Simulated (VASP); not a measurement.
# TiTe (Fm-3m) in VASP: further runs, part 3 of 3

VASP 6.6.1. The steps go on from the part before.

## 5. Single point, PBE+U, collinear spin

The input, INCAR:

```
SYSTEM = TiTe
PREC = Accurate
ENCUT = 500
EDIFF = 1E-6
ISMEAR = 0
SIGMA = 0.05
LREAL = .FALSE.
LASPH = .TRUE.
NELM = 200
ALGO = Normal
ISIF = 2
LWAVE = .FALSE.
LCHARG = .FALSE.
ISPIN = 2
MAGMOM = 1.95 -0.03
LORBIT = 11
LMAXMIX = 4
LDAU = .TRUE.
LDAUTYPE = 1
LDAUL = 2 -1
LDAUU = 8 0
LDAUJ = 0.5 0
LDAUPRINT = 1
GGA = PE
NBANDS = 20
GGA_COMPAT = .FALSE.
```

The input, KPOINTS:

```
regular mesh
0
G
  5 5 5
  0 0 0
```

The input, POSCAR:

```
TiTe
1.0
    0.0000000000      3.0500668100      3.0500668100
    3.0500668100      0.0000000000      3.0500668100
    3.0500668100      3.0500668100      0.0000000000
Ti Te
1 1
Direct
    0.5000000000      0.5000000000      0.5000000000
    0.0000000000      0.0000000000      0.0000000000
```

Potentials or basis: VASP PAW PBE potentials, release 64 (Ti_sv, Te).

Launch:

```sh
> cat potpaw_PBE.64/Ti_sv/POTCAR potpaw_PBE.64/Te/POTCAR > POTCAR
> mpirun -np 1 vasp_std > vasp.out
```

OUTCAR:

```text
SYSTEM = TiTe
   PREC = Accurate
   ENCUT = 500
   EDIFF = 1E-6
   ISMEAR = 0
   LREAL = .FALSE.
   LASPH = .TRUE.
   NELM = 200
   ISIF = 2
   ISPIN = 2
   LORBIT = 11
   GGA = PE

 ion  position               nearest neighbor table
   1  0.500  0.500  0.500-   2 3.05   2 3.05   2 3.05   2 3.05   2 3.05   2 3.05
   2  0.000  0.000  0.000-   1 3.05   1 3.05   1 3.05   1 3.05   1 3.05   1 3.05

  LATTYP: Found a face centered cubic cell.
 ALAT       =     6.1001336200

  Lattice vectors:

 A1 = (   0.0000000000,   3.0500668100,   3.0500668100)
 A2 = (   3.0500668100,   0.0000000000,   3.0500668100)
 A3 = (   3.0500668100,   3.0500668100,   0.0000000000)

Analysis of symmetry for initial positions (statically):
=====================================================================
 Subroutine PRICEL returns:
 Original cell was already a primitive cell.

 Routine SETGRP: Setting up the symmetry group for a
 face centered cubic supercell.

 Subroutine GETGRP returns: Found 48 space group operations
 (whereof 48 operations were pure point group operations)
 out of a pool of 48 trial point group operations.

The static configuration has the point symmetry O_h .

Analysis of symmetry for dynamics (positions and initial velocities):
=====================================================================
 Subroutine PRICEL returns:
 Original cell was already a primitive cell.

 Routine SETGRP: Setting up the symmetry group for a
 face centered cubic supercell.

 Subroutine GETGRP returns: Found 48 space group operations
 (whereof 48 operations were pure point group operations)
 out of a pool of 48 trial point group operations.

The dynamic configuration has the point symmetry O_h .

Analysis of structural, dynamic, and magnetic symmetry:
=====================================================================
 Subroutine PRICEL returns:
 Original cell was already a primitive cell.

 Routine SETGRP: Setting up the symmetry group for a
 face centered cubic supercell.

 Subroutine GETGRP returns: Found 48 space group operations
 (whereof 48 operations were pure point group operations)
 out of a pool of 48 trial point group operations.

The overall configuration has the point symmetry O_h .

 Subroutine INISYM returns: Found 48 space group operations
 (whereof 48 operations are pure point group operations),
 and found     1 'primitive' translations

----------------------------------------------------------------------------------------

                                     Primitive cell

  volume of cell :      56.7490

  direct lattice vectors                    reciprocal lattice vectors
     0.000000000  3.050066810  3.050066810    -0.163930835  0.163930835  0.163930835
[... 107 lines left out ...]
 Gauss-broadening in eV      SIGMA  =   0.05
  energy-cutoff  :      500.00
  volume of cell :       56.75
 maximum number of plane-waves:      1459
   NGX = 15   NGY = 15   NGZ = 15

atom =   1  type =  1  l = 2

 onsite density matrix

spin component  1

  0.5681 -0.0000 -0.0000 -0.0000 -0.0000
 -0.0000  0.5681 -0.0000  0.0000 -0.0000
 -0.0000 -0.0000  0.0475 -0.0000  0.0000
 -0.0000  0.0000 -0.0000  0.5681 -0.0000
 -0.0000 -0.0000  0.0000 -0.0000  0.0475

spin component  2

  0.0060  0.0000  0.0000  0.0000 -0.0000
  0.0000  0.0060 -0.0000 -0.0000  0.0000
  0.0000 -0.0000  0.0416  0.0000  0.0000
  0.0000 -0.0000  0.0000  0.0060 -0.0000
 -0.0000  0.0000  0.0000 -0.0000  0.0416

 occupancies and eigenvectors

  o =  0.0060  v =  0.0000  0.0000  0.0000  0.0000  0.0000  0.0000  0.9976 -0.0000  0.0687  0.0000      0.0000  0.0000  0.0000  0.0000  0.0000  0.0000  0.0000  0.0000  0.0000  0.0000
  o =  0.0060  v =  0.0000  0.0000  0.0000  0.0000  0.0000  0.0000  0.0687 -0.0000 -0.9976 -0.0000      0.0000  0.0000  0.0000  0.0000  0.0000  0.0000  0.0000  0.0000  0.0000  0.0000
  o =  0.0060  v =  0.0000  0.0000  0.0000  0.0000  0.0000  1.0000  0.0000  0.0000  0.0000  0.0000      0.0000  0.0000  0.0000  0.0000  0.0000  0.0000  0.0000  0.0000  0.0000  0.0000
  o =  0.0416  v =  0.0000  0.0000  0.0000  0.0000  0.0000  0.0000 -0.0000 -0.0022  0.0000 -1.0000      0.0000  0.0000  0.0000  0.0000  0.0000  0.0000  0.0000  0.0000  0.0000  0.0000
  o =  0.0416  v =  0.0000  0.0000  0.0000  0.0000  0.0000  0.0000 -0.0000 -1.0000 -0.0000  0.0022      0.0000  0.0000  0.0000  0.0000  0.0000  0.0000  0.0000  0.0000  0.0000  0.0000
  o =  0.0475  v =  0.0000  0.0000  0.9980 -0.0000  0.0634  0.0000  0.0000  0.0000  0.0000  0.0000      0.0000  0.0000  0.0000  0.0000  0.0000  0.0000  0.0000  0.0000  0.0000  0.0000
  o =  0.0475  v =  0.0000  0.0000 -0.0634  0.0000  0.9980  0.0000  0.0000  0.0000  0.0000  0.0000      0.0000  0.0000  0.0000  0.0000  0.0000  0.0000  0.0000  0.0000  0.0000  0.0000
  o =  0.5681  v =  0.0000  0.8903 -0.0000  0.4554 -0.0000  0.0000  0.0000  0.0000  0.0000  0.0000      0.0000  0.0000  0.0000  0.0000  0.0000  0.0000  0.0000  0.0000  0.0000  0.0000
  o =  0.5681  v =  0.0000  0.4554  0.0000 -0.8903  0.0000  0.0000  0.0000  0.0000  0.0000  0.0000      0.0000  0.0000  0.0000  0.0000  0.0000  0.0000  0.0000  0.0000  0.0000  0.0000
  o =  0.5681  v =  1.0000  0.0000  0.0000  0.0000  0.0000  0.0000  0.0000  0.0000  0.0000  0.0000      0.0000  0.0000  0.0000  0.0000  0.0000  0.0000  0.0000  0.0000  0.0000  0.0000

 number of electron      17.9999995 magnetization       1.9999177

 Free energy of the ion-electron system (eV)
  ---------------------------------------------------
  ext. energy  EPLUGINS =         0.00000000
  ---------------------------------------------------
  free energy    TOTEN  =        -7.51329164 eV

  energy without entropy =       -7.50503857  energy(sigma->0) =       -7.50916511

 E-fermi :   5.7988     XC(G=0):  -9.4713

 val. band max:        5.7804037806   @ k =   0.4000   0.2000   0.0000
 cond. band min:       5.8023522822   @ k =  -0.4000   0.4000   0.0000
 fundamental gap:      0.0219485016
 Fermi energy:         5.7988137215

 spin component 1

 k-point     1 :       0.0000    0.0000    0.0000
  band No.  band energies     occupation
      1     -51.8900      1.00000
      2     -28.1711      1.00000
      3     -28.1711      1.00000
      4     -28.1711      1.00000
      5      -5.6871      1.00000
      6       4.9945      1.00000
[... 206 lines left out ...]
      6       1.9369      1.00000
[... 12 lines left out ...]
     19      16.8409      0.00000
     20      18.9737      0.00000
 Fermi energy:         5.7988137215

 spin component 2

 k-point     1 :       0.0000    0.0000    0.0000
  band No.  band energies     occupation
      1     -50.2196      1.00000
      2     -26.5009      1.00000
      3     -26.5009      1.00000
      4     -26.5009      1.00000
      5      -5.6872      1.00000
      6       5.3206      1.00000
[... 219 lines left out ...]
     19      17.7140      0.00000
     20      19.6524      0.00000

------------------------ aborting loop because EDIFF is reached ----------------------------------------

  FORCE on cell =-STRESS in cart. coord.  units (eV):
  Direction    XX          YY          ZZ          XY          YZ          ZX
  --------------------------------------------------------------------------------------
  -------------------------------------------------------------------------------------
  Total       -0.4768458     -0.4768458     -0.4768458      0.0000000     -0.0000000     -0.0000000
  in kB      -13.4626473    -13.4626473    -13.4626473      0.0000000     -0.0000000     -0.0000000
  external PRESSURE =     -13.4626473 kB  Pullay stress =       0.0000000 kB

 VOLUME and BASIS-vectors are now :
 -----------------------------------------------------------------------------
  energy-cutoff  :      500.00
  volume of cell :       56.75
      direct lattice vectors                 reciprocal lattice vectors
     0.000000000  3.050066810  3.050066810    -0.163930835  0.163930835  0.163930835
     3.050066810  0.000000000  3.050066810     0.163930835 -0.163930835  0.163930835
     3.050066810  3.050066810  0.000000000     0.163930835  0.163930835 -0.163930835

 POSITION                                       TOTAL-FORCE (eV/Angst)
 -----------------------------------------------------------------------------------
      3.05007      3.05007      3.05007        -0.000000      0.000000     -0.000000
      0.00000      0.00000      0.00000         0.000000     -0.000000      0.000000
 -----------------------------------------------------------------------------------
    total drift:                                0.000000     -0.000000      0.000000

  FREE ENERGIE OF THE ION-ELECTRON SYSTEM (eV)
  ---------------------------------------------------
  free  energy   TOTEN  =        -7.5132916401 eV

  energy  without entropy=       -7.5050385711  energy(sigma->0) =       -7.50916511

 total charge

# of ion       s       p       d       tot
------------------------------------------
    1        2.119   6.023   1.887  10.028
    2        1.339   2.116   0.017   3.472
--------------------------------------------------
tot          3.458   8.139   1.904  13.500

 magnetization (x)

# of ion       s       p       d       tot
------------------------------------------
    1        0.025   0.007   1.688   1.720
    2       -0.004  -0.108   0.009  -0.102
--------------------------------------------------
tot          0.021  -0.101   1.698   1.618
```

stdout:

```text
POSCAR found type information on POSCAR TiTe
 POSCAR found :  2 types and       2 ions
 scaLAPACK will be used
 LDA part: xc-table for (Slater+PW92), standard interpolation
 POSCAR, INCAR and KPOINTS ok, starting setup
 FFT: planning ... GRIDC
 FFT: planning ... GRID_SOFT
 FFT: planning ... GRID
 WAVECAR not read
 entering main loop
```

It took 13 s on 1 thread of Intel Xeon 6975P-C (Granite Rapids), shared host; peak memory 0.2 GiB.

Results:

```yaml
Free_energy: -7.5133 eV
Pressure: -1.3 GPa
Band_gap_on_the_k_mesh: zero (filled and empty bands overlap)
Net_moment: 2.00 μB per cell
Site_moments: Ti +1.72; Te -0.10 μB
Valence_electrons_inside_the_program's_atomic_spheres: Ti 10.03; Te 3.47
```

Eigenvalues of the final occupation matrices:
| site | spin | trace | eigenvalues |
| --- | --- | --- | --- |
| site 1 d | 1 | 1.80 | 0.05 0.05 0.57 0.57 0.57 |
| site 1 d | 2 | 0.10 | 0.01 0.01 0.01 0.04 0.04 |

Caveat: spin-orbit coupling is left out, which moves the levels of the heavy elements; the U is typed as a test and isn't derived for this compound.

## 6. Single point, PBE+U, collinear spin

The input, INCAR:

```
PREC = Accurate
ENCUT = 500
EDIFF = 1E-6
ISMEAR = 0
SIGMA = 0.05
LREAL = False
LASPH = True
NELM = 200
ALGO = Normal
ISIF = 2
LWAVE = False
LCHARG = False
ISPIN = 2
MAGMOM = 1.98 0.02
LORBIT = 11
LMAXMIX = 4
LDAU = True
LDAUTYPE = 1
LDAUL = 2 -1
LDAUU = 8 0
LDAUJ = 0.5 0
LDAUPRINT = 1
GGA = PE
NBANDS = 20
GGA_COMPAT = False
```

The input, KPOINTS:

```
regular mesh
0
Gamma
  5 5 5
```

POSCAR is that of step 5.

Potentials or basis: VASP PAW PBE potentials, release 64 (Ti_sv, Te).

Launch:

```sh
> cat potpaw_PBE.64/Ti_sv/POTCAR potpaw_PBE.64/Te/POTCAR > POTCAR
> mpirun -np 1 vasp_std > vasp.out
```

OUTCAR:

```text
PREC = Accurate
   ENCUT = 500
   EDIFF = 1E-6
   ISMEAR = 0
   LREAL = False
   LASPH = True
   NELM = 200
   ISIF = 2
   ISPIN = 2
   LORBIT = 11
   GGA = PE

 ion  position               nearest neighbor table
   1  0.500  0.500  0.500-   2 3.05   2 3.05   2 3.05   2 3.05   2 3.05   2 3.05
   2  0.000  0.000  0.000-   1 3.05   1 3.05   1 3.05   1 3.05   1 3.05   1 3.05

  LATTYP: Found a face centered cubic cell.
 ALAT       =     6.1001336200

  Lattice vectors:

 A1 = (   0.0000000000,   3.0500668100,   3.0500668100)
 A2 = (   3.0500668100,   0.0000000000,   3.0500668100)
 A3 = (   3.0500668100,   3.0500668100,   0.0000000000)

[... 692 lines left out ...]
 VOLUME and BASIS-vectors are now :
 -----------------------------------------------------------------------------
  energy-cutoff  :      500.00
  volume of cell :       56.75
      direct lattice vectors                 reciprocal lattice vectors
     0.000000000  3.050066810  3.050066810    -0.163930835  0.163930835  0.163930835
     3.050066810  0.000000000  3.050066810     0.163930835 -0.163930835  0.163930835
     3.050066810  3.050066810  0.000000000     0.163930835  0.163930835 -0.163930835

 POSITION                                       TOTAL-FORCE (eV/Angst)
 -----------------------------------------------------------------------------------
      3.05007      3.05007      3.05007         0.000000     -0.000000      0.000000
      0.00000      0.00000      0.00000        -0.000000      0.000000      0.000000
 -----------------------------------------------------------------------------------
    total drift:                                0.000000     -0.000000      0.000000

  FREE ENERGIE OF THE ION-ELECTRON SYSTEM (eV)
  ---------------------------------------------------
  free  energy   TOTEN  =        -7.5132915895 eV

  energy  without entropy=       -7.5050385292  energy(sigma->0) =       -7.50916506

 total charge

# of ion       s       p       d       tot
------------------------------------------
    1        2.119   6.023   1.887  10.028
    2        1.339   2.116   0.017   3.472
--------------------------------------------------
tot          3.458   8.139   1.904  13.500

 magnetization (x)

# of ion       s       p       d       tot
------------------------------------------
    1        0.025   0.007   1.688   1.720
    2       -0.004  -0.108   0.009  -0.102
--------------------------------------------------
tot          0.021  -0.101   1.698   1.618
```

It took 15 s on 1 thread of Intel Xeon 6975P-C (Granite Rapids), shared host; peak memory 0.2 GiB.

What came out:

```yaml
Free_energy: -7.5133 eV
Pressure: -1.3 GPa
Band_gap_on_the_k_mesh: zero (filled and empty bands overlap)
Net_moment: 2.00 μB per cell
Site_moments: Ti +1.72; Te -0.10 μB
Valence_electrons_inside_the_program's_atomic_spheres: Ti 10.03; Te 3.47
```

Eigenvalues of the final occupation matrices:
| site | spin | trace | eigenvalues |
| --- | --- | --- | --- |
| site 1 d | 1 | 1.80 | 0.05 0.05 0.57 0.57 0.57 |
| site 1 d | 2 | 0.10 | 0.01 0.01 0.01 0.04 0.04 |

Caveat: spin-orbit coupling is left out, which moves the levels of the heavy elements; the U is typed as a test and isn't derived for this compound.
